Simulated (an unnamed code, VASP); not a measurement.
## One calculation of SnTe, two programs

```
CELL_PARAMETERS angstrom
0.00000 3.23278 3.23278
3.23278 0.00000 3.23278
3.23278 3.23278 0.00000
ATOMIC_POSITIONS crystal
Sn 0.00574 0.99426 0.99426
Te 0.49466 0.50534 0.50534
```

Change from the starting cell: mode 1 frozen in at -0.037 Å, equal normal strain along x, y and z +0.0083.

Alike in both runs: task single point; functional PBE; k mesh 10 × 10 × 10; occupations gaussian, width 0.03 eV; no spin polarisation.

|  | VASP | unnamed code |
| --- | --- | --- |
| version | VASP 6.6.1 | unnamed code |
| potentials or method | VASP PAW PBE potentials, release 64 (Sn_d, Te) | scalar-relativistic, plane waves, PAW |
| plane-wave cutoff (eV) | 520 | 420 |
| valence electrons in the cell | 20 | 30 |

The unnamed code gave:

* gap on the k mesh at the Fermi level (eV): 0.21
* least direct gap on the mesh (eV): 0.21
* pressure (GPa): -0.9
* traceless stress, the component that is largest in VASP (GPa): 0.07
* rms of the force components (eV/Å): 0.017

What did VASP give for the same quantities?

gap on the k mesh at the Fermi level (eV): 0.21; least direct gap on the mesh (eV): 0.21; pressure (GPa): -1.0; traceless stress, the component that is largest in VASP (GPa): 0.07; rms of the force components (eV/Å): 0.016.

Atom by atom the forces differ by 0.001 eV/Å (rms over components). The functional is the same, so the differences come from potentials, cutoffs and numerics. VASP's potentials hold 20 valence electrons a cell and the unnamed code's 30, so a difference there can come from the potentials and not from the codes.

Neither program's run includes spin-orbit coupling.

Time and hardware:

|  | VASP | unnamed code |
| --- | --- | --- |
| wall time | not given | 14 s |
| run on | 1 core | 1 thread |
| processor | Intel Xeon 6975P-C (Granite Rapids) | Arm Neoverse V1 |
| launch command | `mpirun -np 1 vasp_std > vasp.out` | `dft run input.yaml --threads 1 --pin off --max-ram 2048MiB --backend cpu --events-out ev --progress --plain --runs-dir out` |

Each run was timed once on a shared host, so it is rough. A run may also have computed things that aren't shown. The unnamed code was a development build.
